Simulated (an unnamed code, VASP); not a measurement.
# One calculation of WSe2, two programs

```xyz
3
Lattice="3.3033 0.0000 0.0000 -1.6517 2.8607 0.0000 0.0000 0.0000 25.0400" Properties=species:S:1:pos:R:3 pbc="T T T"
Se    1.6517    0.9536    7.6298
Se    1.6517    0.9536   10.9436
W     0.0000    1.9072    9.2880
```

Alike in both runs: task single point; functional PBEsol; dispersion D4; k mesh 12 × 12 × 1; occupations gaussian, width 0.04 eV; no spin polarisation.

|  | VASP | unnamed code |
| --- | --- | --- |
| version | VASP 6.6.1 | unnamed code |
| potentials or method | VASP PAW PBE potentials, release 64 (Se, W_sv) | scalar-relativistic, plane waves, PAW |
| plane-wave cutoff (eV) | 400 | 420 |
| valence electrons in the cell | 26 | 46 |

The unnamed code gave:

```
gap on the k mesh at the Fermi level (eV) : 1.55
least direct gap on the mesh (eV)         : 1.55
rms of the force components (eV/Å)        : 0.018
```

Task: What did VASP give for the same quantities?

Result: gap on the k mesh at the Fermi level (eV): 1.55; least direct gap on the mesh (eV): 1.55; rms of the force components (eV/Å): 0.038.

VASP's potentials were made for PBE, not for PBEsol. VASP's potentials hold 26 valence electrons a cell and the unnamed code's 46, so a difference there can come from the potentials and not from the codes. The unnamed code's warnings: xc potential rough in thin density.

Neither program's run includes spin-orbit coupling.

Run times:

|  | VASP | unnamed code |
| --- | --- | --- |
| wall time | not given | 5.2 s |
| run on | 1 core | 2 threads |
| processor | Intel Xeon 8259CL | Intel Xeon Platinum 8488C (Sapphire Rapids) |
| launch command | `mpirun -np 1 vasp_std > vasp.out` | `dft run input.yaml --threads 2 --pin off --max-ram 5120MiB --backend cpu --events-out ev --progress --plain --runs-dir out` |

Each time is that of a single run on a shared host, so it is rough. A time includes anything else that the run computed. The unnamed code was a development build.
